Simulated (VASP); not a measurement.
Here is a VASP 6.6.1 calculation.

Contents of POSCAR:

```
GdSeO
1.0
    3.9544215500      0.0000000000      0.0000000000
    0.0000000000      3.9544215500      0.0000000000
    0.0000000000      0.0000000000      6.9094111500
Gd Se O
2 2 2
Direct
    0.2500000000      0.2500000000      0.1895500000
    0.7500000000      0.7500000000      0.8104500000
    0.2500000000      0.2500000000      0.6367000000
    0.7500000000      0.7500000000      0.3633000000
    0.7500000000      0.2500000000      0.0000000000
    0.2500000000      0.7500000000      0.0000000000
```

Contents of INCAR.step1:

```
PREC = Accurate
ENCUT = 520
EDIFF = 1E-6
ISMEAR = -1
SIGMA = 0.1
LREAL = False
LASPH = True
NELM = 150
ALGO = Normal
ISIF = 2
LWAVE = False
LCHARG = True
ISPIN = 2
MAGMOM = 7 -7 0 0 0 0
LMAXMIX = 6
LDAU = True
LDAUTYPE = 1
LDAUL = 3 -1 -1
LDAUU = 7.02 0 0
LDAUJ = 0.41 0 0
LDAUPRINT = 1
GGA = PE
NBANDS = 43
```

Contents of KPOINTS.step1:

```
Automatic mesh
0
Gamma
  6 6 4
```

INCAR.step2

```
PREC = Accurate
ENCUT = 520
EDIFF = 1E-6
ISMEAR = -5
SIGMA = 0.1
LREAL = False
LASPH = True
NELM = 150
ALGO = Normal
ISIF = 2
LWAVE = False
LCHARG = False
ISPIN = 2
MAGMOM = 7 -7 0 0 0 0
LORBIT = 11
LMAXMIX = 6
LDAU = True
LDAUTYPE = 1
LDAUL = 3 -1 -1
LDAUU = 7.02 0 0
LDAUJ = 0.41 0 0
LDAUPRINT = 1
GGA = PE
NBANDS = 43
NEDOS = 1001
ICHARG = 11
```

KPOINTS.step2

```
Automatic mesh
0
Gamma
  9 9 6
```

Potentials or basis: VASP PAW PBE potentials, release 64 (Gd, Se, O).

Run with:

```bash
$ cat potpaw_PBE.64/Gd/POTCAR potpaw_PBE.64/Se/POTCAR potpaw_PBE.64/O/POTCAR > POTCAR
$ cp INCAR.step1 INCAR
$ cp KPOINTS.step1 KPOINTS
$ mpirun -np 1 vasp_std > vasp.out
$ cp INCAR.step2 INCAR
$ cp KPOINTS.step2 KPOINTS
$ mpirun -np 1 vasp_std > vasp.out
```

(1) Estimate the site moments.

(2) Predict the net moment.

Answers

(1) Gd +6.85, -6.85; Se +0.01, -0.01; O +0.00 μB.

(2) 0.00 μB per cell.

Run time: the VASP run behind this (6 atoms in its input) needed 33 min of wall time on one MPI rank of virtual AMD Turin. The host was shared, so the time is rough.
